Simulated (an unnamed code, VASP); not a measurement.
**Ta2N in VASP and in the unnamed code**

File INCAR:

```
SYSTEM = Ta2N
PREC     = Accurate       ! precision mode
ENCUT    = 520            ! plane-wave cutoff, eV
EDIFF    = 1E-6           ! SCF threshold, eV
ISMEAR   = 0              ! smearing method
SIGMA    = 0.1            ! smearing width, eV
LREAL    = .False.        ! projectors in reciprocal space
LASPH    = .True.         ! aspherical terms in the spheres
NELM     = 120            ! most SCF steps
ALGO     = Normal         ! electronic algorithm
ISIF     = 2              ! what is computed and relaxed
LWAVE    = .False.        ! write WAVECAR
LCHARG   = .False.        ! write CHGCAR
LDIPOL   = .True.       
IDIPOL   = 3            
DIPOL    = 0.5 0.5 0.395
GGA      = PE             ! functional
IVDW     = 12             ! dispersion correction
NBANDS   = 36             ! bands
GGA_COMPAT= .False.      
NELMDL   = -8
```

KPOINTS

```
Automatic mesh
0
Gamma
  12 12 1
  0 0 0
```

File POSCAR:

```
Ta2N
1.0
    3.0708588097      0.0000000000      0.0000000000
   -1.5354294049      2.6594417407      0.0000000000
    0.0000000000      0.0000000000     22.2140388663
Ta N
4 2
Direct
    0.3333333333      0.6666666667      0.3086795460
    0.6666666667      0.3333333333      0.2025745983
    0.3333333333      1.1666666667      0.5880983168
    0.6666666667      0.8333333333      0.4819933690
    0.0000000000      0.0000000000      0.2556270722
    0.0000000000      0.5000000000      0.5350458429
```

Input for the unnamed code:

```yaml
crystal:
  lattice:
    - [3.0708588097, 0.0, 0.0]
    - [-1.5354294049, 2.6594417407, 0.0]
    - [0.0, 0.0, 22.2140388663]
  atoms:
    - { symbol: Ta, position: [0.3333333333, 0.6666666667, 0.308679546] }
    - { symbol: Ta, position: [0.6666666667, 0.3333333333, 0.2025745983] }
    - { symbol: "N", position: [0.0, 0.0, 0.2556270722] }
    - { symbol: Ta, position: [0.3333333333, 1.1666666667, 0.5880983168] }
    - { symbol: Ta, position: [0.6666666667, 0.8333333333, 0.481993369] }
    - { symbol: "N", position: [0.0, 0.5, 0.5350458429] }
basis:
  ecutwfc: 420
kpoints:
  mp_grid: { grid: [12, 12, 1] }
hamiltonian:
  xc: pbe
  pseudopotentials: { kind: paw, paw: { folder: soft_1 } }
  dispersion: d3bj
scf:
  occupations: { method: gaussian, width: 0.1 }
output:
  forces: true
  eigenvalues: true
efield:
  axis: 3
  dipole_correction: true
  ramp_width: 0.04
```

Alike in both runs: task single point; functional PBE; dispersion D3(BJ); k mesh 12 × 12 × 1; occupations gaussian, width 0.1 eV; no spin polarisation.

|  | VASP | unnamed code |
| --- | --- | --- |
| version | VASP 6.6.1 | unnamed code |
| potentials or method | VASP PAW PBE potentials, release 64 (Ta_pv, N) | scalar-relativistic, plane waves, PAW |
| plane-wave cutoff (eV) | 520 | 420 |
| valence electrons in the cell | 54 | 62 |

VASP gave:

```
gap on the k mesh at the Fermi level (eV) : none
rms of the force components (eV/Å)        : 0.403
```

Task: What did the unnamed code give for the same quantities?

Result: gap on the k mesh at the Fermi level (eV): none; rms of the force components (eV/Å): 0.387.

A gap of «none» marks a metal or a gap that the smearing closes. VASP's potentials hold 54 valence electrons a cell and the unnamed code's 62, so a difference there can come from the potentials and not from the codes.

Neither program's run includes spin-orbit coupling.

Cost of the runs:

|  | VASP | unnamed code |
| --- | --- | --- |
| wall time | not given | 25 s |
| run on | 1 core | 1 thread |
| processor | Intel Xeon 8259CL | Arm Neoverse V2 |
| launch command | `mpirun -np 1 vasp_std > vasp.out` | `dft run input.yaml --threads 1 --pin off --max-ram 3072MiB --backend cpu --events-out ev --progress --plain --runs-dir out` |

Each run was timed once on a shared host, so it is rough. A time includes anything else that the run computed. The unnamed code was a development build.
